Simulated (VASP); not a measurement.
# As (P4_322) in VASP: single point with PBE

Aim: the single point of As with PBE.

Everything below comes from runs of VASP 6.6.1. Logs are shortened: lines on timing, memory, paths and dates and some standing lists are left out, and cuts for length are marked.

**1. The cell of the first run**

The structure is tetragonal, space group P4_322 (No. 95). The conventional cell has a = 5.670 Å, b = 5.670 Å, c = 3.563 Å, α = 90.00°, β = 90.00°, γ = 90.00°. Within 3.2 Å of As (site symmetry 2) lie 4 As at 2.44 to 2.97 Å.

The cell was generated, and may not be a known phase.

**2. Single point, PBE**

Contents of INCAR:

```
  PREC = Accurate
  ENCUT = 510
  EDIFF = 1E-6
  ISMEAR = 0
  SIGMA = 0.1
  LREAL = False
  LASPH = True
  NELM = 120
  ALGO = Normal
  ISIF = 2
  LWAVE = False
  LCHARG = True
  GGA = PE
  LELF = True
  LVHAR = True
  NBANDS = 38
  GGA_COMPAT = False
```

Contents of KPOINTS:

```
regular mesh
0
Gamma
  8 8 14
```

Contents of POSCAR:

```
As
1.0
    5.6701067192      0.0000000000      0.0000000000
    0.0000000000      5.6701067192      0.0000000000
    0.0000000000      0.0000000000      3.5631181162
As
4
Direct
    0.0000000000      0.3535105390      0.5000000000
    0.0000000000      0.6464894610      0.0000000000
    0.3535105390      0.0000000000      0.7500000000
    0.6464894610      0.0000000000      0.2500000000
```

Potentials or basis: VASP PAW PBE potentials, release 64 (As_d).

The run is started by

```
> cat potpaw_PBE.64/As_d/POTCAR > POTCAR
> mpirun -np 1 vasp_std > vasp.out
```

OUTCAR:

```text
PREC = Accurate
   ENCUT = 510
   EDIFF = 1E-6
   ISMEAR = 0
   LREAL = False
   LASPH = True
   NELM = 120
   ISIF = 2
   GGA = PE

 ion  position               nearest neighbor table
   1  0.000  0.354  0.500-   2 2.44   2 2.44
   2  0.000  0.646  0.000-   1 2.44   1 2.44
   3  0.354  0.000  0.750-   4 2.44   4 2.44
   4  0.646  0.000  0.250-   3 2.44   3 2.44

  LATTYP: Found a simple tetragonal cell.
 ALAT       =     5.6701067192
 C/A-ratio  =     0.6284040659

  Lattice vectors:

 A1 = (   5.6701067192,   0.0000000000,   0.0000000000)
 A2 = (   0.0000000000,   5.6701067192,   0.0000000000)
 A3 = (   0.0000000000,   0.0000000000,   3.5631181162)

Analysis of symmetry for initial positions (statically):
=====================================================================
 Subroutine PRICEL returns:
 Original cell was already a primitive cell.

 Routine SETGRP: Setting up the symmetry group for a
 simple tetragonal supercell.

 Subroutine GETGRP returns: Found  8 space group operations
 (whereof  2 operations were pure point group operations)
 out of a pool of 16 trial point group operations.

The static configuration has the point symmetry C_2 .
 The point group associated with its full space group is D_4 .

Analysis of symmetry for dynamics (positions and initial velocities):
=====================================================================
 Subroutine PRICEL returns:
 Original cell was already a primitive cell.

 Routine SETGRP: Setting up the symmetry group for a
 simple tetragonal supercell.

 Subroutine GETGRP returns: Found  8 space group operations
 (whereof  2 operations were pure point group operations)
 out of a pool of 16 trial point group operations.

The dynamic configuration has the point symmetry C_2 .
 The point group associated with its full space group is D_4 .

 Subroutine INISYM returns: Found  8 space group operations
 (whereof  2 operations are pure point group operations),
 and found     1 'primitive' translations

----------------------------------------------------------------------------------------

                                     Primitive cell

  volume of cell :     114.5546

  direct lattice vectors                    reciprocal lattice vectors
     5.670106719  0.000000000  0.000000000     0.176363524  0.000000000  0.000000000
     0.000000000  5.670106719  0.000000000     0.000000000  0.176363524  0.000000000
     0.000000000  0.000000000  3.563118116     0.000000000  0.000000000  0.280653059

  length of vectors
     5.670106719  5.670106719  3.563118116     0.176363524  0.176363524  0.280653059

  position of ions in fractional coordinates (direct lattice)
     0.000000000  0.353510539  0.500000000
     0.000000000  0.646489461  0.000000000
     0.353510539  0.000000000  0.750000000
     0.646489461  0.000000000  0.250000000

  ion indices of the primitive-cell ions
   primitive index   ion index
                 1           1
                 2           2
                 3           3
                 4           4

----------------------------------------------------------------------------------------

 KPOINTS: regular mesh

Automatic generation of k-mesh.
 Grid dimensions read from file:
 generate k-points for:    8    8   14

 Generating k-lattice:

  Cartesian coordinates                     Fractional coordinates (reciprocal lattice)
     0.022045440  0.000000000  0.000000000     0.125000000  0.000000000  0.000000000
     0.000000000  0.022045440  0.000000000     0.000000000  0.125000000  0.000000000
     0.000000000  0.000000000  0.020046647     0.000000000  0.000000000  0.071428571

  Length of vectors
     0.022045440  0.022045440  0.020046647

  Shift w.r.t. Gamma in fractional coordinates (k-lattice)
     0.000000000  0.000000000  0.000000000

 Subroutine IBZKPT returns following result:
 ===========================================

 Found    120 irreducible k-points:

 Following reciprocal coordinates:
            Coordinates               Weight
  0.000000  0.000000  0.000000      1.000000
  0.125000  0.000000  0.000000      4.000000
  0.250000  0.000000  0.000000      4.000000
  0.375000  0.000000  0.000000      4.000000
  0.500000  0.000000  0.000000      2.000000
  0.125000  0.125000  0.000000      4.000000
[... 16 lines left out ...]
  0.375000  0.125000  0.071429     16.000000
  0.500000  0.125000  0.071429      8.000000
 [... further k-points ...]
   k-points           NKPTS =    120   k-points in BZ     NKDIM =    120   number of bands    NBANDS=     38
   number of dos      NEDOS =    301   number of ions     NIONS =      4
   total plane-waves  NPLWV =  49392
   dimension x,y,z NGX =    42 NGY =   42 NGZ =   28
   dimension x,y,z NGXF=    84 NGYF=   84 NGZF=   56
   ions per type =               4
   NGX,Y,Z   is equivalent  to a cutoff of  12.31, 12.31, 13.06 a.u.
   NGXF,Y,Z  is equivalent  to a cutoff of  24.63, 24.63, 26.13 a.u.
 SYSTEM =  unknown system
   PREC   = accura    normal or accurate (medium, high low for compatibility)
   ISTART =      0    job   : 0-new  1-cont  2-samecut
   ICHARG =      2    charge: 1-file 2-atom 10-const
   ISPIN  =      1    spin polarized calculation?
   LNONCOLLINEAR =      F non collinear calculations
   LSORBIT =      F    spin-orbit coupling
   LASPH  =      T    aspherical Exc in radial PAW
   ENCUT  =  510.0 eV  37.48 Ry    6.12 a.u.  10.44 10.44  6.56*2*pi/ulx,y,z
   NELM   =    120;   NELMIN=  2; NELMDL= -5     # of ELM steps
   EDIFF  = 0.1E-05   stopping-criterion for ELM
   LREAL  =      F    real-space projection
[... 7 lines left out ...]
   TEBEG  =    0.0;   TEEND  =   0.0 temperature during run
   PSTRESS=    0.0 pullay stress
   NELECT =      60.0000    total number of electrons
   NUPDOWN=      -1.0000    fix difference up-down
   EMIN   =  10.00;   EMAX   =-10.00  energy-range for DOS
   EFERMI =   0.00;   METHOD = LEGACY
   ISMEAR =     0;   SIGMA  =   0.10  broadening in eV -4-tet -1-fermi 0-gaus
   EFERMI_NEDOS =   21; number of points for ismear=-14 and -15
   IALGO  =     38    algorithm
   IMIX   =      4    mixing-type and parameters
     AMIX     =   0.40;   BMIX     =  1.00
     AMIX_MAG =   1.60;   BMIX_MAG =  1.00
  volume/ion in A,a.u.               =      28.64       193.26
  Fermi-wavevector in a.u.,A,eV,Ry     =   1.319637  2.493752 23.693740  1.741441
  Thomas-Fermi vector in A             =   2.449520
   LORBIT       =      0    0 simple, 1 ext, 2 COOP (PROOUT), +10 PAW based schemes
   GGA     = PE    functional components
   LHFCALC =     F    Hartree Fock is set to
   AEXX    =    0.0000 exact exchange contribution
   IVDW    =     0    specifies the selected vdW correction
   LEPSILON=     F    determine dielectric tensor
   LRPA    =     F    only Hartree local field effects (RPA)
 non-spin polarized calculation
 Gauss-broadening in eV      SIGMA  =   0.10
  energy-cutoff  :      510.00
  volume of cell :      114.55
 maximum number of plane-waves:      3041
 NGX is ok and might be reduce to    42

 number of electron      59.9999954 magnetization

 Free energy of the ion-electron system (eV)
  ---------------------------------------------------
  ext. energy  EPLUGINS =         0.00000000
  ---------------------------------------------------
  free energy    TOTEN  =       -17.49752777 eV

  energy without entropy =      -17.48828224  energy(sigma->0) =      -17.49290500

 E-fermi :   1.4585     XC(G=0):  -8.9920

 val. band max:        1.4434429416   @ k =   0.2500   0.0000   0.1429
 cond. band min:       1.4586315679   @ k =   0.1250   0.0000   0.3571
 fundamental gap:      0.0151886263
 Fermi energy:         1.4585264049

 k-point     1 :       0.0000    0.0000    0.0000
  band No.  band energies     occupation
      1     -34.4964      2.00000
      2     -34.4964      2.00000
      3     -34.4467      2.00000
      4     -34.4390      2.00000
      5     -34.4362      2.00000
      6     -34.4362      2.00000
[... 30 lines left out ...]
     37       6.7671      0.00000
     38       9.2426      0.00000

 k-point     2 :       0.1250    0.0000    0.0000
  band No.  band energies     occupation
      1     -34.4964      2.00000
      2     -34.4964      2.00000
      3     -34.4464      2.00000
      4     -34.4393      2.00000
      5     -34.4362      2.00000
      6     -34.4361      2.00000
[... 30 lines left out ...]
     37       6.5426      0.00000
     38       8.8116      0.00000

 k-point     3 :       0.2500    0.0000    0.0000
  band No.  band energies     occupation
      1     -34.4964      2.00000
      2     -34.4964      2.00000
      3     -34.4456      2.00000
      4     -34.4402      2.00000
      5     -34.4362      2.00000
      6     -34.4361      2.00000
[... 30 lines left out ...]
     37       5.9933      0.00000
     38       8.4622      0.00000

 k-point     4 :       0.3750    0.0000    0.0000
  band No.  band energies     occupation
      1     -34.4964      2.00000
      2     -34.4963      2.00000
      3     -34.4444      2.00000
      4     -34.4414      2.00000
      5     -34.4363      2.00000
      6     -34.4361      2.00000
[... 30 lines left out ...]
     37       6.2735      0.00000
     38       8.0035      0.00000
[... 703 lines left out ...]
      4     -34.4404      2.00000
      5     -34.4355      2.00000
      6     -34.4345      2.00000
[... 30 lines left out ...]
     37       5.8511      0.00000
     38       8.5172      0.00000

 k-point    23 :       0.3750    0.1250    0.0714
  band No.  band energies     occupation
      1     -34.4957      2.00000
      2     -34.4948      2.00000
      3     -34.4442      2.00000
      4     -34.4415      2.00000
      5     -34.4356      2.00000
      6     -34.4344      2.00000
[... 30 lines left out ...]
     37       6.5475      0.00000
     38       8.1262      0.00000

 k-point    24 :       0.5000    0.1250    0.0714
  band No.  band energies     occupation
      1     -34.4958      2.00000
      2     -34.4948      2.00000
      3     -34.4431      2.00000
      4     -34.4427      2.00000
      5     -34.4357      2.00000
      6     -34.4343      2.00000
[... 30 lines left out ...]
     37       7.2608      0.00000
     38       7.6039      0.00000

 [... further k-points ...]
[... 5 lines left out ...]
  --------------------------------------------------------------------------------------
  -------------------------------------------------------------------------------------
  Total        0.0411858      0.0411858      0.0253085      0.0000000      0.0000000      0.0000000
  in kB        0.5760300      0.5760300      0.3539677      0.0000000      0.0000000      0.0000000
  external PRESSURE =       0.5020092 kB  Pullay stress =       0.0000000 kB

 VOLUME and BASIS-vectors are now :
 -----------------------------------------------------------------------------
  energy-cutoff  :      510.00
  volume of cell :      114.55
      direct lattice vectors                 reciprocal lattice vectors
     5.670106719  0.000000000  0.000000000     0.176363524  0.000000000  0.000000000
     0.000000000  5.670106719  0.000000000     0.000000000  0.176363524  0.000000000
     0.000000000  0.000000000  3.563118116     0.000000000  0.000000000  0.280653059

 POSITION                                       TOTAL-FORCE (eV/Angst)
 -----------------------------------------------------------------------------------
      0.00000      2.00444      1.78156        -0.000000     -0.007008      0.000000
      0.00000      3.66566      0.00000         0.000000      0.007008     -0.000000
      2.00444      0.00000      2.67234        -0.007008     -0.000000      0.000000
      3.66566      0.00000      0.89078         0.007008     -0.000000      0.000000
 -----------------------------------------------------------------------------------
    total drift:                               -0.000000      0.000000      0.000000

  FREE ENERGIE OF THE ION-ELECTRON SYSTEM (eV)
  ---------------------------------------------------
  free  energy   TOTEN  =       -17.4975277696 eV

  energy  without entropy=      -17.4882822382  energy(sigma->0) =      -17.49290500
```

It took 5.3 min on 1 thread of AMD EPYC 7R13 (Zen 3), shared host; peak memory 0.42 GiB.

What came out:

```
Free energy            : -17.4975 eV
Pressure               : 0.1 GPa
Largest force          : 0.007 eV/Å
Band gap on the k mesh : zero (bands 30 and 31 overlap by 0.47 eV)
```

Forces on the atoms (eV/Å):
```
As   0.000 -0.007  0.000
As   0.000  0.007  0.000
As  -0.007  0.000  0.000
As   0.007  0.000  0.000
```
